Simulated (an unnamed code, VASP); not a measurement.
# One calculation of Zr2Mo, two programs

Contents of INCAR:

```
SYSTEM = Zr2Mo
PREC = Accurate
ENCUT = 600
EDIFF = 1E-6
ISMEAR = 0
SIGMA = 0.1
LREAL = .False.
LASPH = .True.
NELM = 60
ALGO = Normal
ISIF = 3
LWAVE = .False.
LCHARG = .False.
GGA = PE
IBRION = 2
NSW = 90
EDIFFG = -0.04
```

KPOINTS

```
Automatic mesh
0
Gamma
  4 4 4
  0 0 0
```

Contents of POSCAR:

```
Zr2Mo
1.0
    0.0000000000      3.6248472371      3.6248472371
    3.6248472371      0.0000000000      3.6248472371
    3.6248472371      3.6248472371      0.0000000000
Zr Mo
4 2
Direct
    0.6250000000      0.6250000000      0.6250000000
    0.1250000000      0.6250000000      0.6250000000
    0.6250000000      0.6250000000      0.1250000000
    0.6250000000      0.1250000000      0.6250000000
    0.0000000000      0.0000000000      0.0000000000
    0.2500000000      0.2500000000      0.2500000000
```

Input for the unnamed code:

```yaml
crystal:
  lattice:
    - [0.0, 3.6248472371, 3.6248472371]
    - [3.6248472371, 0.0, 3.6248472371]
    - [3.6248472371, 3.6248472371, 0.0]
  atoms:
    - { symbol: Zr, position: [0.625, 0.625, 0.625] }
    - { symbol: Zr, position: [0.125, 0.625, 0.625] }
    - { symbol: Zr, position: [0.625, 0.625, 0.125] }
    - { symbol: Zr, position: [0.625, 0.125, 0.625] }
    - { symbol: Mo, position: [0.0, 0.0, 0.0] }
    - { symbol: Mo, position: [0.25, 0.25, 0.25] }
basis:
  ecutwfc: 420
kpoints:
  mp_grid: { grid: [4, 4, 4] }
hamiltonian:
  xc: pbe
scf:
  occupations: { method: gaussian, width: 0.1 }
  lower_state_search: "off"
output:
  forces: true
  stress: true
  eigenvalues: true
relax:
  adjacent_minimum: "off"
  f_tol: 0.04
  max_steps: 70
  cell: { stress_tol: 0.4 }
```

Alike in both runs: task relaxation of cell and atoms; functional PBE; k mesh 4 × 4 × 4; occupations gaussian, width 0.1 eV; no spin polarisation.

|  | VASP | unnamed code |
| --- | --- | --- |
| version | VASP 6.6.1 | unnamed code |
| potentials or method | VASP PAW PBE potentials, release 64 (Zr_sv, Mo_sv), cutoff 600 eV | scalar-relativistic, plane waves, PAW |
| valence electrons in the cell | 76 | 76 |

```tsv
	VASP	unnamed code	unnamed code less VASP
gap on the k mesh at the Fermi level, each at its own relaxed structure (eV)	none	none	-
relaxed volume (Å³/atom)	20.55	20.53	-0.025
relaxed length of the cell vector where the two differ most in proportion (Å)	5.587	5.585	-0.0022
```

A gap of «none» marks a metal or a gap that the smearing closes.

The k mesh is coarse, so the values compare programs but aren't converged. Noted on VASP's run: the volume moved by over 15 %.

Cost of the runs:

- unnamed code: 8.2 s of wall time on 1 thread of an Intel Xeon 6975P-C (Granite Rapids), started by `dft run input.yaml --threads 1 --pin off --max-ram 2560MiB --backend cpu --events-out ev --progress --plain --runs-dir out`.

Each run was timed once on a shared host, so it is rough. The unnamed code's time covers its whole relaxation, of 6 steps. The unnamed code was a development build. These times show the scale of the cost.
